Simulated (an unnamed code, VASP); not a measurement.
**LiP2: VASP beside the unnamed code**

File INCAR:

```
SYSTEM = LiP2
  PREC = Accurate
  ENCUT = 600
  EDIFF = 1E-7
  ISMEAR = 0
  SIGMA = 0.1
  LREAL = .False.
  LASPH = .True.
  NELM = 60
  ALGO = Normal
  ISIF = 3
  LWAVE = .False.
  LCHARG = .False.
  GGA = PE
  IVDW = 12
  IBRION = 2
  NSW = 90
  EDIFFG = -0.025
```

Contents of KPOINTS:

```
regular mesh
0
Gamma
  10 10 8
  0 0 0
```

Contents of POSCAR:

```
LiP2
1.0
    1.6716146705     -7.1966290694      0.0000000000
    1.6716146705      7.1966290694      0.0000000000
    0.0000000000      0.0000000000      3.6108538710
P Li
4 2
Direct
    0.8618805209      0.1381194791     -0.0424379530
    0.6381194791      0.3618805209      0.4575620470
    0.1381194791      0.8618805209      1.0424379530
    0.3618805209      0.6381194791      0.5424379530
    0.0000000000      0.0000000000      0.5000000000
    0.5000000000      0.5000000000      0.0000000000
```

Input for the unnamed code:

```yaml
crystal:
  lattice:
    - [1.6716146705, -7.1966290694, 0.0]
    - [1.6716146705, 7.1966290694, 0.0]
    - [0.0, 0.0, 3.610853871]
  atoms:
    - { symbol: P, position: [0.8618805209, 0.1381194791, -0.042437953] }
    - { symbol: P, position: [0.6381194791, 0.3618805209, 0.457562047] }
    - { symbol: P, position: [0.1381194791, 0.8618805209, 1.042437953] }
    - { symbol: P, position: [0.3618805209, 0.6381194791, 0.542437953] }
    - { symbol: Li, position: [0.0, 0.0, 0.5] }
    - { symbol: Li, position: [0.5, 0.5, 0.0] }
basis:
  ecutwfc: 420
kpoints:
  mp_grid: { grid: [10, 10, 8] }
hamiltonian:
  xc: pbe
  dispersion: d3bj
scf:
  occupations: { method: gaussian, width: 0.1 }
output:
  forces: true
  stress: true
  eigenvalues: true
  write_density: true
  write_potential: true
  elf: true
  volumetric_format: npy
relax:
  adjacent_minimum: "off"
  f_tol: 0.025
  max_steps: 70
  cell: { stress_tol: 0.12 }
```

Alike in both runs: task relaxation of cell and atoms; functional PBE; dispersion D3(BJ); k mesh 10 × 10 × 8; occupations gaussian, width 0.1 eV; no spin polarisation.

|  | VASP | unnamed code |
| --- | --- | --- |
| version | VASP 6.6.1 | unnamed code |
| potentials or method | VASP PAW PBE potentials, release 64 (P, Li_sv) | scalar-relativistic, plane waves, PAW |
| plane-wave cutoff (eV) | 600 | 420 |
| valence electrons in the cell | 26 | 26 |

|  | VASP | unnamed code | unnamed code less VASP |
| --- | --- | --- | --- |
| gap on the k mesh at the Fermi level, each at its own relaxed structure (eV) | none | none | - |
| relaxed volume (Å³/atom) | 15.02 | 15.00 | -0.020 |
| relaxed length of the cell vector where the two differ most in proportion (Å) | 3.810 | 3.807 | -0.0024 |

A gap of «none» marks a metal or a gap that the smearing closes.

Noted on VASP's run: the cutoff is under 1.25 times that of the potentials, so the pressure is a little rough.

Cost of the runs:

- unnamed code: 95 s of wall time on 2 threads of an Arm Neoverse V1, started by `dft run input.yaml --threads 2 --pin off --max-ram 5120MiB --backend cpu --events-out ev --progress --plain --runs-dir out`.

Each time is that of a single run on a shared host, so it is rough. The unnamed code's time covers its whole relaxation, of 10 steps. The unnamed code was a development build. These times show the scale of the cost.
